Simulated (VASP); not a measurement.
## YN: elastic constants with PBEsol

Crystal: YN.

```
Y N
1.0
     0.00000    2.40999    2.40999
     2.40999    0.00000    2.40999
     2.40999    2.40999    0.00000
Y N
1 1
Cartesian
  0.0000 0.0000 0.0000
  2.4100 2.4100 2.4100
```

```yaml
Program: VASP 6.6.1
Task: elastic constants
Functional: PBEsol
Potentials_or_basis: VASP PAW PBE potentials, release 64 (Y_sv, N)
Cutoff: 600 eV
k_mesh: 16 × 16 × 16
Occupations: fermi-dirac, width 0.1 eV
Spin: no spin polarisation
Dipole_correction: no
Ions_in_elastic_constants: relaxed
Further_INCAR_settings: ALGO = Normal; EDIFF = 1e-08; IBRION = 6; POTIM = 0.015; NSW = 1; ISIF = 3
```

| Property | Result |
| --- | --- |
| Elastic constants C11, C12, C44 | 385, 88, 127 GPa |
| Voigt bulk modulus | 187 GPa |
| Highest phonon frequency at Γ | 210 cm⁻¹ |

Phonon frequencies in cm⁻¹ (negative: imaginary):
```csv
q point,frequencies
"(0.000, 0.000, 0.000)",0 0 0 210 210 210
```

Elastic tensor in Voigt notation (GPa, in the Cartesian axes of the cell as first typed):
```
385  88  88   0   0   0
 88 385  88   0   0   0
 88  88 385   0   0   0
  0   0   0 127   0   0
  0   0   0   0 127   0
  0   0   0   0   0 127
```

Clamped-ion elastic tensor (GPa):
```
385  88  88   0   0   0
 88 385  88   0   0   0
 88  88 385   0   0   0
  0   0   0 127   0   0
  0   0   0   0 127   0
  0   0   0   0   0 127
```

Run time: 37 min on 1 thread of AMD EPYC 9R45 96-Core Processor (Zen 5) (shared host), peak memory 0.87 GiB.

Note on the elastic constants: the cell is under a pressure of 3.7 GPa, the mean of the first three numbers on the first "in kB" line of OUTCAR. By the convention of its IBRION = 6 tables, VASP leaves the pressure out of the nine constants of the upper-left block (C11, C12, …, C33). The slopes of stress against strain, which give the moduli and decide stability, include it. So 3.7 GPa was added to those nine, and the others, such as C44, are unchanged. That makes C11 385 GPa in place of 381, and the Voigt bulk modulus 187 GPa in place of 183.

Caveat: the cell is under stress, which shifts elastic constants; the PAW data sets were made with another functional, which shifts forces and pressure a little.
